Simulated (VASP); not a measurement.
# Ni (Fm-3m) in VASP: further runs

Runs on Ni. Level: PBE. Tasks: single point.

All numbers are computed with VASP 6.6.1; they aren't measurements. Logs are shortened: lines on timing, memory, paths and dates and some standing lists are left out, and cuts for length are marked.

## 1. The cell of the first run

It takes space group Fm-3m (No. 225, cubic). The conventional cell has a = 3.542 Å, b = 3.542 Å, c = 3.542 Å, α = 90.00°, β = 90.00°, γ = 90.00°. Within 3.3 Å of Ni (site symmetry m-3m) lie 12 Ni at 2.50 Å.

## 2. Single point, PBE

Input file INCAR:

```
PREC     = Accurate       # precision mode
ENCUT    = 520            # plane-wave cutoff, eV
EDIFF    = 1E-7           # SCF threshold, eV
ISMEAR   = -1             # smearing method
SIGMA    = 0.1            # smearing width, eV
LREAL    = F              # projectors in reciprocal space
LASPH    = T              # aspherical terms in the spheres
NELM     = 80             # most SCF steps
ALGO     = Normal         # electronic algorithm
ISIF     = 2              # what is computed and relaxed
LWAVE    = F              # write WAVECAR
LCHARG   = F              # write CHGCAR
GGA      = PE             # functional
ISYM     = 0            
NBANDS   = 17             # bands
```

Input file KPOINTS:

```
regular mesh
0
Gamma
  12 7 10
```

Input file POSCAR:

```
Ni
1.0
    0.0000000000     -1.7710500000     -1.7710500000
   -3.5421000000     -1.7710500000     -1.7710500000
    0.0000000000      1.7710500000     -1.7710500000
Ni
2
Direct
    0.0000000000      0.0000000000      0.0000000000
    0.0000000000      0.5000000000      0.5000000000
```

Potentials or basis: VASP PAW PBE potentials, release 64 (Ni).

The run is started by

```
$ cat potpaw_PBE.64/Ni/POTCAR > POTCAR
$ mpirun -np 1 vasp_std > vasp.out
```

OUTCAR:

```text
PREC = Accurate
   ENCUT = 520
   EDIFF = 1E-7
   ISMEAR = -1
   LREAL = F
   LASPH = T
   NELM = 80
   ISIF = 2
   GGA = PE
   ISYM = 0

 ion  position               nearest neighbor table
   1  0.000  0.000  0.000-   2 2.50   2 2.50   2 2.50   2 2.50   2 2.50   2 2.50   2 2.50   2 2.50

   2  0.000  0.500  0.500-   1 2.50   1 2.50   1 2.50   1 2.50   1 2.50   1 2.50   1 2.50   1 2.50

IMPORTANT INFORMATION: All symmetrisations will be switched off!
NOSYMM: (Re-)initialisation of all symmetry stuff for point group C_1.

----------------------------------------------------------------------------------------

                                     Primitive cell

  volume of cell :      22.2204

  direct lattice vectors                    reciprocal lattice vectors
     0.000000000 -1.771050000 -1.771050000     0.282318399 -0.282318399 -0.282318399
    -3.542100000 -1.771050000 -1.771050000    -0.282318399  0.000000000  0.000000000
     0.000000000  1.771050000 -1.771050000     0.000000000  0.282318399 -0.282318399

  length of vectors
     2.504642930  4.338168809  2.504642930     0.488989810  0.282318399  0.399258508

  position of ions in fractional coordinates (direct lattice)
     0.000000000  0.000000000  0.000000000
     0.000000000  0.500000000  0.500000000

  ion indices of the primitive-cell ions
   primitive index   ion index
                 1           1
                 2           2

----------------------------------------------------------------------------------------

 KPOINTS: regular mesh

Automatic generation of k-mesh.
 Grid dimensions read from file:
 generate k-points for:   12    7   10

 Generating k-lattice:

  Cartesian coordinates                     Fractional coordinates (reciprocal lattice)
     0.023526533 -0.023526533 -0.023526533     0.083333333  0.000000000  0.000000000
    -0.040331200  0.000000000  0.000000000     0.000000000  0.142857143  0.000000000
     0.000000000  0.028231840 -0.028231840     0.000000000  0.000000000  0.100000000

  Length of vectors
     0.040749151  0.040331200  0.039925851

  Shift w.r.t. Gamma in fractional coordinates (k-lattice)
     0.000000000  0.000000000  0.000000000

 -----------------------------------------------------------------------------
|                                                                             |
|           W    W    AA    RRRRR   N    N  II  N    N   GGGG   !!!           |
|           W    W   A  A   R    R  NN   N  II  NN   N  G    G  !!!           |
|           W    W  A    A  R    R  N N  N  II  N N  N  G       !!!           |
|           W WW W  AAAAAA  RRRRR   N  N N  II  N  N N  G  GGG   !            |
|           WW  WW  A    A  R   R   N   NN  II  N   NN  G    G                |
|           W    W  A    A  R    R  N    N  II  N    N   GGGG   !!!           |
|                                                                             |
|     Your reciprocal lattice and k-lattice belong to different lattice       |
|     classes:                                                                |
|                                                                             |
|        The reciprocal lattice is simple tetragonal,                         |
|        whereas your k-lattice is simple monoclinic.                         |
|                                                                             |
|     Results are often still useful ...                                      |
|                                                                             |
 -----------------------------------------------------------------------------

 WARNING: IBZKPT: internal override: KBLOWUP is changed to .FALSE.
      ... skipping the blow-up phase ...

 Subroutine IBZKPT returns following result:
 ===========================================

 Found    422 irreducible k-points:

 Following reciprocal coordinates:
            Coordinates               Weight
  0.000000  0.000000  0.000000      1.000000
  0.083333  0.000000  0.000000      2.000000
  0.166667  0.000000  0.000000      2.000000
  0.250000  0.000000  0.000000      2.000000
  0.333333  0.000000  0.000000      2.000000
  0.416667  0.000000  0.000000      2.000000
[... 16 lines left out ...]
  0.250000  0.285714  0.000000      2.000000
  0.333333  0.285714  0.000000      2.000000
 [... further k-points ...]
   k-points           NKPTS =    422   k-points in BZ     NKDIM =    422   number of bands    NBANDS=     17
   number of dos      NEDOS =    301   number of ions     NIONS =      2
   total plane-waves  NPLWV =  12800
   dimension x,y,z NGX =    20 NGY =   32 NGZ =   20
   dimension x,y,z NGXF=    40 NGYF=   64 NGZF=   40
   ions per type =               2
   NGX,Y,Z   is equivalent  to a cutoff of  13.28, 12.26, 13.28 a.u.
   NGXF,Y,Z  is equivalent  to a cutoff of  26.55, 24.53, 26.55 a.u.
 SYSTEM =  unknown system
   PREC   = accura    normal or accurate (medium, high low for compatibility)
   ISTART =      0    job   : 0-new  1-cont  2-samecut
   ICHARG =      2    charge: 1-file 2-atom 10-const
   ISPIN  =      1    spin polarized calculation?
   LNONCOLLINEAR =      F non collinear calculations
   LSORBIT =      F    spin-orbit coupling
   LASPH  =      T    aspherical Exc in radial PAW
   ENCUT  =  520.0 eV  38.22 Ry    6.18 a.u.   4.66  8.07  4.66*2*pi/ulx,y,z
   NELM   =     80;   NELMIN=  2; NELMDL= -5     # of ELM steps
   EDIFF  = 0.1E-06   stopping-criterion for ELM
   LREAL  =      F    real-space projection
   EDIFFG = 0.1E-05   stopping-criterion for IOM
   NSW    =      0    number of steps for IOM
   IBRION =     -1    ionic relax: 0-MD 1-quasi-New 2-CG
   NFREE  =      0    steps in history (QN), initial steepest desc. (CG)
   ISIF   =      2    stress and relaxation
   ISYM   =      0    0-nonsym 1-usesym 2-fastsym
   POTIM  = 0.5000    time-step for ionic-motion
   TEBEG  =    0.0;   TEEND  =   0.0 temperature during run
   PSTRESS=    0.0 pullay stress
   NELECT =      20.0000    total number of electrons
   NUPDOWN=      -1.0000    fix difference up-down
   EMIN   =  10.00;   EMAX   =-10.00  energy-range for DOS
   EFERMI =   0.00;   METHOD = LEGACY
   ISMEAR =    -1;   SIGMA  =   0.10  broadening in eV -4-tet -1-fermi 0-gaus
   EFERMI_NEDOS =   21; number of points for ismear=-14 and -15
   IALGO  =     38    algorithm
   IMIX   =      4    mixing-type and parameters
     AMIX     =   0.40;   BMIX     =  1.00
     AMIX_MAG =   1.60;   BMIX_MAG =  1.00
  volume/ion in A,a.u.               =      11.11        74.98
  Fermi-wavevector in a.u.,A,eV,Ry     =   1.580644  2.986984 33.993269  2.498435
  Thomas-Fermi vector in A             =   2.680840
   LORBIT       =      0    0 simple, 1 ext, 2 COOP (PROOUT), +10 PAW based schemes
   GGA     = PE    functional components
   LHFCALC =     F    Hartree Fock is set to
   AEXX    =    0.0000 exact exchange contribution
   IVDW    =     0    specifies the selected vdW correction
   LEPSILON=     F    determine dielectric tensor
   LRPA    =     F    only Hartree local field effects (RPA)
 non-spin polarized calculation
  energy-cutoff  :      520.00
  volume of cell :       22.22
 maximum number of plane-waves:       616
   NGX =  9   NGY = 17   NGZ =  9

 number of electron      19.9999987 magnetization

 Free energy of the ion-electron system (eV)
  ---------------------------------------------------
  ext. energy  EPLUGINS =         0.00000000
  ---------------------------------------------------
  free energy    TOTEN  =       -10.92423561 eV

  energy without entropy =      -10.74710139  energy(sigma->0) =      -10.83566850

 E-fermi :   8.9201     XC(G=0): -13.1307

 val. band max:        8.9200804499   @ k =   0.0833   0.2857   0.0000
 cond. band min:       8.9203974268   @ k =  -0.2500   0.4286   0.0000
 fundamental gap:      0.0003169769
 Fermi energy:         8.9200857802

 k-point     1 :       0.0000    0.0000    0.0000
  band No.  band energies     occupation
      1       0.1998      2.00000
      2       4.7496      2.00000
      3       5.3257      2.00000
      4       7.1015      2.00000
      5       7.1018      2.00000
      6       7.1043      2.00000
[... 9 lines left out ...]
     16      28.6368      0.00000
     17      31.9969      0.00000

 k-point     2 :       0.0833    0.0000    0.0000
  band No.  band energies     occupation
      1       0.4666      2.00000
      2       4.8459      2.00000
      3       5.4102      2.00000
      4       7.0333      2.00000
      5       7.1597      2.00000
      6       7.1598      2.00000
[... 9 lines left out ...]
     16      29.4621      0.00000
     17      31.4510      0.00000

 k-point     3 :       0.1667    0.0000    0.0000
  band No.  band energies     occupation
      1       1.2411      2.00000
      2       5.1053      2.00000
      3       5.6384      2.00000
      4       6.8662      2.00000
      5       7.2751      2.00000
      6       7.2755      2.00000
[... 9 lines left out ...]
     16      27.5578      0.00000
     17      30.1388      0.00000

 k-point     4 :       0.2500    0.0000    0.0000
  band No.  band energies     occupation
      1       2.4174      2.00000
      2       5.3184      2.00000
      3       5.9872      2.00000
      4       6.7413      2.00000
      5       7.0741      2.00000
      6       7.2967      2.00000
[... 9 lines left out ...]
     16      27.0369      0.00000
     17      30.6433      0.00000
[... 343 lines left out ...]
      1       1.0763      2.00000
      2       5.1084      2.00000
      3       5.5913      2.00000
      4       6.8920      2.00000
      5       7.2607      2.00000
      6       7.2626      2.00000
[... 9 lines left out ...]
     16      28.3799      0.00000
     17      30.0735      0.00000

 k-point    23 :       0.2500    0.2857    0.0000
  band No.  band energies     occupation
      1       1.7546      2.00000
      2       5.4570      2.00000
      3       5.7540      2.00000
      4       6.7248      2.00000
      5       7.3118      2.00000
      6       7.3467      2.00000
[... 9 lines left out ...]
     16      27.2012      0.00000
     17      28.8937      0.00000

 k-point    24 :       0.3333    0.2857    0.0000
  band No.  band energies     occupation
      1       2.8404      2.00000
      2       5.7740      2.00000
      3       5.9574      2.00000
      4       6.5535      2.00000
      5       6.8872      2.00000
      6       7.2239      2.00000
[... 9 lines left out ...]
     16      26.6046      0.00000
     17      27.6722      0.00000

 [... further k-points ...]
[... 5 lines left out ...]
  --------------------------------------------------------------------------------------
  -------------------------------------------------------------------------------------
  Total       -0.5664651     -0.6191560     -0.6191562     -0.0037028      0.0030691     -0.0037028
  in kB      -40.8442813    -44.6434995    -44.6435106     -0.2669826      0.2212914     -0.2669857
  external PRESSURE =     -43.3770971 kB  Pullay stress =       0.0000000 kB

 VOLUME and BASIS-vectors are now :
 -----------------------------------------------------------------------------
  energy-cutoff  :      520.00
  volume of cell :       22.22
      direct lattice vectors                 reciprocal lattice vectors
     0.000000000 -1.771050000 -1.771050000     0.282318399 -0.282318399 -0.282318399
    -3.542100000 -1.771050000 -1.771050000    -0.282318399  0.000000000  0.000000000
     0.000000000  1.771050000 -1.771050000     0.000000000  0.282318399 -0.282318399

 POSITION                                       TOTAL-FORCE (eV/Angst)
 -----------------------------------------------------------------------------------
      0.00000      0.00000      0.00000        -0.000000      0.000000     -0.000000
     -1.77105      0.00000     -1.77105         0.000000     -0.000000      0.000000
 -----------------------------------------------------------------------------------
    total drift:                               -0.000000      0.000000      0.000000

  FREE ENERGIE OF THE ION-ELECTRON SYSTEM (eV)
  ---------------------------------------------------
  free  energy   TOTEN  =       -10.9242356088 eV

  energy  without entropy=      -10.7471013911  energy(sigma->0) =      -10.83566850
```

It took 3.9 min on 1 thread of AMD EPYC 7R13, shared host; peak memory 0.25 GiB.

What came out:

```
Free energy            : -10.9242 eV
Pressure               : -4.3 GPa
Band gap on the k mesh : zero (bands 10 and 11 overlap by 0.63 eV)
```

Levels at points of the mesh, in eV from the Fermi level:
```
           k point  band 6  band 7  band 8  band 9  band 10  band 11  band 12  band 13  band 14  band 15
(0.00, 0.00, 0.00)   -1.82   -0.76   -0.76   -0.06     0.14     0.14     2.58     9.33    14.80    14.80
(0.50, 0.00, 0.00)   -1.86   -0.12   -0.12   -0.04    -0.04    -0.04    -0.04     5.90     5.90    22.13
(0.00, 0.00, 0.50)   -2.23   -1.19   -1.19   -0.78    -0.78     1.38     1.38    11.60    11.60    12.93
(0.50, 0.00, 0.50)   -2.50   -0.83   -0.83    0.14     0.14     7.87     7.87     7.87     7.87    10.07
```

Caveat: the cell stands under tension; the run has no spin polarisation. Spin polarisation is off, so any magnetic state and its effect on volume and gap are missing.

## 3. Single point, PBE, collinear spin, ferromagnetic start

Input file INCAR:

```
ALGO     = Normal         # electronic algorithm
EDIFF    = 1E-6           # SCF threshold, eV
ENCUT    = 520            # plane-wave cutoff, eV
GGA      = PE             # functional
ISIF     = 2              # what is computed and relaxed
ISMEAR   = -1             # smearing method
ISPIN    = 2              # spin polarisation
ISYM     = 0            
LASPH    = T              # aspherical terms in the spheres
LCHARG   = F              # write CHGCAR
LMAXMIX  = 4              # l up to which the mixer works
LORBIT   = 11             # projections on sites
LREAL    = F              # projectors in reciprocal space
LWAVE    = F              # write WAVECAR
MAGMOM   = 2 2            # initial moments
NBANDS   = 21             # bands
NELM     = 150            # most SCF steps
PREC     = Accurate       # precision mode
SIGMA    = 0.1            # smearing width, eV
```

Input file KPOINTS:

```
k-points
0
Gamma
  12 7 10
```

POSCAR is that of step 2.

Potentials or basis: VASP PAW PBE potentials, release 64 (Ni).

The run is started by

```
$ cat potpaw_PBE.64/Ni/POTCAR > POTCAR
$ mpirun -np 1 vasp_std > vasp.out
```

Run time: 11 min. Hardware: 1 thread of AMD EPYC 7R13, shared host; peak memory 0.36 GiB.

It converged, with:

```yaml
Free_energy: -10.9925 eV
Pressure: -3.4 GPa
Net_moment: 1.26 μB per cell
Site_moments: Ni +0.65 μB
Valence_electrons_inside_the_program's_atomic_spheres: Ni 9.27
```

Stress tensor (GPa, compression positive):
```
-3.43 -0.01 -0.01
-0.01 -3.39  0.06
-0.01  0.06 -3.39
```

Levels at points of the mesh, in eV from the Fermi level:
Spin up:
| k point | band 7 | band 8 | band 9 | band 10 | band 11 | band 12 | band 13 | band 14 | band 15 | band 16 |
| --- | --- | --- | --- | --- | --- | --- | --- | --- | --- | --- |
| (0.00, 0.00, 0.00) | -1.24 | -1.24 | -0.55 | -0.47 | -0.47 | 2.45 | 9.04 | 14.64 | 14.64 | 19.47 |
| (0.50, 0.00, 0.00) | -0.60 | -0.60 | -0.60 | -0.60 | -0.24 | -0.24 | 5.52 | 5.53 | 22.05 | 22.06 |
| (0.00, 0.00, 0.50) | -1.65 | -1.65 | -1.36 | -1.36 | 0.92 | 0.92 | 11.35 | 11.35 | 12.71 | 12.71 |
| (0.50, 0.00, 0.50) | -1.30 | -1.30 | -0.47 | -0.47 | 7.62 | 7.62 | 7.63 | 7.63 | 9.83 | 9.83 |
Spin down:
```tsv
k point	band 7	band 8	band 9	band 10	band 11	band 12	band 13	band 14
(0.00, 0.00, 0.00)	-0.64	-0.63	0.08	0.38	0.39	2.40	9.29	14.65
(0.50, 0.00, 0.00)	-0.31	-0.31	0.16	0.16	0.16	0.16	5.95	5.95
(0.00, 0.00, 0.50)	-1.08	-1.08	-0.55	-0.55	1.51	1.51	11.53	11.53
(0.50, 0.00, 0.50)	-0.72	-0.72	0.39	0.39	7.80	7.80	7.80	7.80
```

Caveat: the cell stands under tension.
